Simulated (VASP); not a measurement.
# Rb (Im-3m) in VASP: a series of runs

Runs on Rb. Level: r2SCAN. Tasks: relaxation of cell and atoms, single point.

Everything below comes from runs of VASP 6.6.1. Logs are shortened: lines on timing, memory, paths and dates and some standing lists are left out, and cuts for length are marked.

## Step 1: The cell of the first run

The structure is cubic, space group Im-3m (No. 229). The conventional cell has a = 5.605 Å, b = 5.605 Å, c = 5.605 Å, α = 90.00°, β = 90.00°, γ = 90.00°.

## Step 2: Relaxation of cell and atoms, r2SCAN

File POSCAR:

```
Rb
1.0
   -2.8025000000      2.8025000000      2.8025000000
    2.8025000000     -2.8025000000      2.8025000000
    2.8025000000      2.8025000000     -2.8025000000
Rb
1
Direct
    0.0000000000      0.0000000000      0.0000000000
```

File INCAR.step1:

```
SYSTEM = Rb
ALGO = Normal
EDIFF = 1E-5
EDIFFG = -0.005
ENCUT = 550
GGA = PE
GGA_COMPAT = .FALSE.
IBRION = 2
ISIF = 3
ISMEAR = 1
LASPH = .TRUE.
LCHARG = .FALSE.
LREAL = .FALSE.
LWAVE = .TRUE.
NELM = 120
NELMIN = 4
NSW = 100
PREC = Accurate
SIGMA = 0.1
```

File INCAR.step2:

```
SYSTEM = Rb
ALGO = Normal
EDIFF = 1E-7
EDIFFG = -0.01
ENCUT = 550
GGA_COMPAT = .FALSE.
IBRION = 2
ISIF = 3
ISMEAR = 1
ISTART = 1
LASPH = .TRUE.
LCHARG = .FALSE.
LMIXTAU = .TRUE.
LREAL = .FALSE.
LWAVE = .FALSE.
METAGGA = R2SCAN
NELM = 120
NELMIN = 4
NSW = 60
PREC = Accurate
SIGMA = 0.1
```

File KPOINTS:

```
k-points
0
G
  6 6 6
  0 0 0
```

Potentials or basis: VASP PAW PBE potentials, release 64 (Rb_sv).

Started as:

```bash
cat potpaw_PBE.64/Rb_sv/POTCAR > POTCAR
cp INCAR.step1 INCAR
mpirun -np 1 vasp_std > vasp.out
cp INCAR.step2 INCAR
mpirun -np 1 vasp_std > vasp.out
```

OUTCAR:

```text
SYSTEM = Rb
   EDIFF = 1E-7
   EDIFFG = -0.01
   ENCUT = 550
   IBRION = 2
   ISIF = 3
   ISMEAR = 1
   ISTART = 1
   LASPH = .TRUE.
   LREAL = .FALSE.
   METAGGA = R2SCAN
   NELM = 120
   NELMIN = 4
   NSW = 60
   PREC = Accurate

 ion  position               nearest neighbor table
   1  0.000  0.000  0.000-

  LATTYP: Found a body centered cubic cell.
 ALAT       =     5.6050000000

  Lattice vectors:

 A1 = (  -2.8025000000,   2.8025000000,   2.8025000000)
 A2 = (   2.8025000000,  -2.8025000000,   2.8025000000)
 A3 = (   2.8025000000,   2.8025000000,  -2.8025000000)

Analysis of symmetry for initial positions (statically):
=====================================================================
 Subroutine PRICEL returns:
 Original cell was already a primitive cell.

 Routine SETGRP: Setting up the symmetry group for a
 body centered cubic supercell.

 Subroutine GETGRP returns: Found 48 space group operations
 (whereof 48 operations were pure point group operations)
 out of a pool of 48 trial point group operations.

The static configuration has the point symmetry O_h .

Analysis of symmetry for dynamics (positions and initial velocities):
=====================================================================
 Subroutine PRICEL returns:
 Original cell was already a primitive cell.

 Routine SETGRP: Setting up the symmetry group for a
 body centered cubic supercell.

 Subroutine GETGRP returns: Found 48 space group operations
 (whereof 48 operations were pure point group operations)
 out of a pool of 48 trial point group operations.

The dynamic configuration has the point symmetry O_h .

 Subroutine INISYM returns: Found 48 space group operations
 (whereof 48 operations are pure point group operations),
 and found     1 'primitive' translations

----------------------------------------------------------------------------------------

                                     Primitive cell

  volume of cell :      88.0434

  direct lattice vectors                    reciprocal lattice vectors
    -2.802500000  2.802500000  2.802500000     0.000000000  0.178412132  0.178412132
     2.802500000 -2.802500000  2.802500000     0.178412132  0.000000000  0.178412132
     2.802500000  2.802500000 -2.802500000     0.178412132  0.178412132  0.000000000

  length of vectors
     4.854072388  4.854072388  4.854072388     0.252312857  0.252312857  0.252312857

  position of ions in fractional coordinates (direct lattice)
     0.000000000  0.000000000  0.000000000

  ion indices of the primitive-cell ions
   primitive index   ion index
                 1           1

----------------------------------------------------------------------------------------

 KPOINTS: k-points

Automatic generation of k-mesh.
 Grid dimensions read from file:
 generate k-points for:    6    6    6

 Generating k-lattice:

  Cartesian coordinates                     Fractional coordinates (reciprocal lattice)
     0.000000000  0.029735355  0.029735355     0.166666667  0.000000000  0.000000000
     0.029735355  0.000000000  0.029735355     0.000000000  0.166666667  0.000000000
     0.029735355  0.029735355  0.000000000     0.000000000  0.000000000  0.166666667

  Length of vectors
     0.042052143  0.042052143  0.042052143

  Shift w.r.t. Gamma in fractional coordinates (k-lattice)
     0.000000000  0.000000000  0.000000000

 Subroutine IBZKPT returns following result:
 ===========================================

 Found     16 irreducible k-points:

 Following reciprocal coordinates:
            Coordinates               Weight
  0.000000  0.000000  0.000000      1.000000
  0.166667  0.000000  0.000000     12.000000
  0.333333  0.000000  0.000000     12.000000
  0.500000  0.000000  0.000000      6.000000
  0.166667  0.166667  0.000000     24.000000
  0.333333  0.166667 -0.000000     48.000000
[... 8 lines left out ...]
  0.500000  0.500000  0.333333     12.000000
  0.500000  0.500000  0.500000      1.000000
   k-points           NKPTS =     16   k-points in BZ     NKDIM =     16   number of bands    NBANDS=      8
   number of dos      NEDOS =    301   number of ions     NIONS =      1
   total plane-waves  NPLWV =  64000
   dimension x,y,z NGX =    40 NGY =   40 NGZ =   40
   dimension x,y,z NGXF=    80 NGYF=   80 NGZF=   80
   ions per type =               1
   NGX,Y,Z   is equivalent  to a cutoff of  13.70, 13.70, 13.70 a.u.
   NGXF,Y,Z  is equivalent  to a cutoff of  27.40, 27.40, 27.40 a.u.
 SYSTEM =  Rb
   PREC   = accura    normal or accurate (medium, high low for compatibility)
   ISTART =      1    job   : 0-new  1-cont  2-samecut
   ICHARG =      0    charge: 1-file 2-atom 10-const
   ISPIN  =      1    spin polarized calculation?
   LNONCOLLINEAR =      F non collinear calculations
   LSORBIT =      F    spin-orbit coupling
   LASPH  =      T    aspherical Exc in radial PAW
   ENCUT  =  550.0 eV  40.42 Ry    6.36 a.u.   9.28  9.28  9.28*2*pi/ulx,y,z
   NELM   =    120;   NELMIN=  4; NELMDL=  0     # of ELM steps
   EDIFF  = 0.1E-06   stopping-criterion for ELM
   LREAL  =      F    real-space projection
   EDIFFG = -.1E-01   stopping-criterion for IOM
   NSW    =     60    number of steps for IOM
   IBRION =      2    ionic relax: 0-MD 1-quasi-New 2-CG
   NFREE  =      1    steps in history (QN), initial steepest desc. (CG)
   ISIF   =      3    stress and relaxation
   ISYM   =      2    0-nonsym 1-usesym 2-fastsym
   POTIM  = 0.5000    time-step for ionic-motion
   TEBEG  =    0.0;   TEEND  =   0.0 temperature during run
   PSTRESS=    0.0 pullay stress
   NELECT =       9.0000    total number of electrons
   NUPDOWN=      -1.0000    fix difference up-down
   EMIN   =  10.00;   EMAX   =-10.00  energy-range for DOS
   EFERMI =   0.00;   METHOD = LEGACY
   ISMEAR =     1;   SIGMA  =   0.10  broadening in eV -4-tet -1-fermi 0-gaus
   EFERMI_NEDOS =   21; number of points for ismear=-14 and -15
   IALGO  =     38    algorithm
   IMIX   =      4    mixing-type and parameters
     AMIX     =   0.40;   BMIX     =  1.00
     AMIX_MAG =   1.60;   BMIX_MAG =  1.00
  volume/ion in A,a.u.               =      88.04       594.15
  Fermi-wavevector in a.u.,A,eV,Ry     =   0.765462  1.446513  7.972081  0.585931
  Thomas-Fermi vector in A             =   1.865587
   LORBIT       =      0    0 simple, 1 ext, 2 COOP (PROOUT), +10 PAW based schemes
   METAGGA = R2SCAN    functional components
   LHFCALC =     F    Hartree Fock is set to
   AEXX    =    0.0000 exact exchange contribution
   IVDW    =     0    specifies the selected vdW correction
   LEPSILON=     F    determine dielectric tensor
   LRPA    =     F    only Hartree local field effects (RPA)
 conjugate gradient relaxation of ions
 non-spin polarized calculation
 Methfessel and Paxton  Order N= 1 SIGMA  =   0.10
  energy-cutoff  :      550.00
  volume of cell :       88.04
 maximum number of plane-waves:      2608
 NGX is ok and might be reduce to    40

--------------------------------------- Ionic step        1  -------------------------------------------

 number of electron       9.0000000 magnetization

 Free energy of the ion-electron system (eV)
  ---------------------------------------------------
  ext. energy  EPLUGINS =         0.00000000
  ---------------------------------------------------
  free energy    TOTEN  =       -13.89451959 eV

  energy without entropy =      -13.88841644  energy(sigma->0) =      -13.89248521

------------------------ aborting loop because EDIFF is reached ----------------------------------------

  FORCE on cell =-STRESS in cart. coord.  units (eV):
  Direction    XX          YY          ZZ          XY          YZ          ZX
  --------------------------------------------------------------------------------------
  -------------------------------------------------------------------------------------
  Total        0.1387514      0.1387514      0.1387514      0.0000000      0.0000000      0.0000000
  in kB        2.5249404      2.5249404      2.5249404      0.0000000      0.0000000      0.0000000
  external PRESSURE =       2.5249404 kB  Pullay stress =       0.0000000 kB

 VOLUME and BASIS-vectors are now :
 -----------------------------------------------------------------------------
  energy-cutoff  :      550.00
  volume of cell :       88.04
      direct lattice vectors                 reciprocal lattice vectors
    -2.802500000  2.802500000  2.802500000     0.000000000  0.178412132  0.178412132
     2.802500000 -2.802500000  2.802500000     0.178412132  0.000000000  0.178412132
     2.802500000  2.802500000 -2.802500000     0.178412132  0.178412132  0.000000000
[... 36 lines left out ...]
 POSITION                                       TOTAL-FORCE (eV/Angst)
 -----------------------------------------------------------------------------------
      2.82126     -2.82126      2.82126         0.000000     -0.000000      0.000000
 -----------------------------------------------------------------------------------
    total drift:                                0.000000     -0.000000      0.000000

  FREE ENERGIE OF THE ION-ELECTRON SYSTEM (eV)
  ---------------------------------------------------
  free  energy   TOTEN  =       -13.8969242475 eV

  energy  without entropy=      -13.8908211946  energy(sigma->0) =      -13.89488990

--------------------------------------- Ionic step        3  -------------------------------------------

 number of electron       9.0000000 magnetization

 E-fermi :   0.0009     XC(G=0):  -5.6147

 val. band max:       -0.2416261022   @ k =   0.1667   0.1667   0.1667
 cond. band min:       0.0082949298   @ k =   0.3333   0.1667  -0.0000
 fundamental gap:      0.2499210320
 Fermi energy:         0.0008912325

 k-point     1 :       0.0000    0.0000    0.0000
  band No.  band energies     occupation
      1     -30.1282      2.00000
      2     -13.6213      2.00000
      3     -13.6213      2.00000
      4     -13.6213      2.00000
      5      -2.0618      2.00000
      6       4.0455      0.00000
      7       4.0455      0.00000
      8       4.0455      0.00000

 k-point     2 :       0.1667    0.0000    0.0000
  band No.  band energies     occupation
      1     -30.1273      2.00000
      2     -13.6428      2.00000
      3     -13.6282      2.00000
      4     -13.6213      2.00000
      5      -1.7311      2.00000
      6       3.3439      0.00000
      7       3.6150      0.00000
      8       4.3441      0.00000
[... 174 lines left out ...]
 POSITION                                       TOTAL-FORCE (eV/Angst)
 -----------------------------------------------------------------------------------
      0.00000      0.00000     -0.00000         0.000000     -0.000000      0.000000
 -----------------------------------------------------------------------------------
    total drift:                               -0.000000      0.000000     -0.000000

  FREE ENERGIE OF THE ION-ELECTRON SYSTEM (eV)
  ---------------------------------------------------
  free  energy   TOTEN  =       -13.9000700907 eV

  energy  without entropy=      -13.8939695914  energy(sigma->0) =      -13.89803659

--------------------------------------- Ionic step        4  -------------------------------------------

 number of electron       9.0000000 magnetization

 Free energy of the ion-electron system (eV)
  ---------------------------------------------------
  ext. energy  EPLUGINS =         0.00000000
  ---------------------------------------------------
  free energy    TOTEN  =       -13.90009817 eV

  energy without entropy =      -13.89399817  energy(sigma->0) =      -13.89806484

 E-fermi :  -0.0132     XC(G=0):  -5.5990

 val. band max:       -0.2553209217   @ k =   0.1667   0.1667   0.1667
 cond. band min:      -0.0058188709   @ k =   0.3333   0.1667  -0.0000
 fundamental gap:      0.2495020509
 Fermi energy:        -0.0132231871

 k-point     1 :       0.0000    0.0000    0.0000
  band No.  band energies     occupation
      1     -30.1457      2.00000
      2     -13.6393      2.00000
      3     -13.6393      2.00000
      4     -13.6393      2.00000
      5      -2.0674      2.00000
      6       4.0252      0.00000
      7       4.0252      0.00000
      8       4.0252      0.00000

 k-point     2 :       0.1667    0.0000    0.0000
  band No.  band energies     occupation
      1     -30.1448      2.00000
      2     -13.6603      2.00000
      3     -13.6461      2.00000
      4     -13.6393      2.00000
      5      -1.7385      2.00000
      6       3.3252      0.00000
      7       3.5964      0.00000
      8       4.3214      0.00000
[... 174 lines left out ...]
 POSITION                                       TOTAL-FORCE (eV/Angst)
 -----------------------------------------------------------------------------------
      2.88134     -2.88134      2.88134        -0.000000      0.000000     -0.000000
 -----------------------------------------------------------------------------------
    total drift:                                0.000000     -0.000000      0.000000

  FREE ENERGIE OF THE ION-ELECTRON SYSTEM (eV)
  ---------------------------------------------------
  free  energy   TOTEN  =       -13.9000981691 eV

  energy  without entropy=      -13.8939981698  energy(sigma->0) =      -13.89806484

 reached required accuracy - stopping structural energy minimisation
```

Wall time 6.1 min (1 thread of Intel Xeon 8481C, shared host); peak memory 0.26 GiB.

What came out:

- Free energy: -13.9001 eV
- Relaxed volume: 95.69 Å³/atom
- Relaxed cell: a = 4.991 Å, b = 4.991 Å, c = 4.991 Å, α = 109.47°, β = 109.47°, γ = 109.47°
- Space group after relaxing (to 0.1 Å): Im-3m (No. 229)
- Energy gained by relaxing: 5.6 meV/atom
- Ionic steps: 4
- Pressure after relaxing: 0.0 GPa
- Band gap on the k mesh: zero (an odd number of electrons rules out a gap without spin polarisation)

Step by step:
| step | energy change (eV) | largest force (eV/Å) | pressure (GPa) | volume (Å³) |
| --- | --- | --- | --- | --- |
| 1 | 0.0000 | 0.0000 | 0.25 | 88.04 |
| 2 | -0.0024 | 0.0000 | 0.18 | 89.82 |
| 3 | -0.0056 | 0.0000 | 0.02 | 95.07 |
| 4 | -0.0056 | 0.0000 | 0.00 | 95.69 |

Final structure:
```xyz
1
Lattice="-2.8813 2.8813 2.8813 2.8813 -2.8813 2.8813 2.8813 2.8813 -2.8813" Properties=species:S:1:pos:R:3 pbc="T T T"
Rb    2.8813   -2.8813    2.8813
```

Caveat: the PAW data sets were made with another functional, which shifts forces and pressure a little.

## Step 3: Single point, r2SCAN

This run uses another cell than the first one, of 94.76 Å³/atom.

File POSCAR:

```
Rb
1.0
   -2.8720710059      2.8720710059      2.8720710059
    2.8720710059     -2.8720710059      2.8720710059
    2.8720710059      2.8720710059     -2.8720710059
Rb
1
Direct
    0.0000000000      0.0000000000      0.0000000000
```

File INCAR.step1:

```
  PREC = Accurate
  ENCUT = 550
  ISMEAR = 1
  SIGMA = 0.1
  LREAL = False
  LASPH = True
  NELM = 120
  NBANDS = 10
  GGA = PE
  ALGO = Normal
  EDIFF = 1E-5
  LWAVE = True
  LCHARG = False
  GGA_COMPAT = False
```

File INCAR.step2:

```
  PREC = Accurate
  ENCUT = 550
  EDIFF = 1E-6
  ISMEAR = 1
  SIGMA = 0.1
  LREAL = False
  LASPH = True
  NELM = 120
  ALGO = Normal
  ISIF = 2
  LWAVE = False
  LCHARG = False
  METAGGA = R2SCAN
  LMIXTAU = True
  NBANDS = 10
  ISTART = 1
  GGA_COMPAT = False
```

File KPOINTS:

```
regular mesh
0
Gamma
  6 6 6
```

Potentials or basis: VASP PAW PBE potentials, release 64 (Rb_sv).

Started as:

```bash
cat potpaw_PBE.64/Rb_sv/POTCAR > POTCAR
cp INCAR.step1 INCAR
mpirun -np 1 vasp_std > vasp.out
cp INCAR.step2 INCAR
mpirun -np 1 vasp_std > vasp.out
```

Run time: 69 s. Hardware: 1 thread of Intel Xeon 8481C, shared host; peak memory 0.26 GiB.

Results (log left out):

```yaml
Free_energy: -13.9001 eV
Pressure: 0.0 GPa
Band_gap_on_the_k_mesh: zero (an odd number of electrons rules out a gap without spin polarisation)
```

Levels at points of the mesh, in eV from the Fermi level:
| k point | band 1 | band 2 | band 3 | band 4 | band 5 | band 6 | band 7 | band 8 | band 9 |
| --- | --- | --- | --- | --- | --- | --- | --- | --- | --- |
| (0.00, 0.00, 0.00) | -30.13 | -13.62 | -13.62 | -13.62 | -2.07 | 4.05 | 4.05 | 4.05 | 5.00 |
| (0.50, 0.00, 0.00) | -30.12 | -13.71 | -13.65 | -13.62 | 0.33 | 0.66 | 2.84 | 4.69 | 5.38 |
| (0.50, 0.50, 0.50) | -30.12 | -13.68 | -13.68 | -13.68 | 1.32 | 1.32 | 3.39 | 3.39 | 3.39 |

Caveat: the PAW data sets were made with another functional, which shifts forces and pressure a little.

The gap in the log of VASP goes by the Fermi energy; the results here count the filled bands.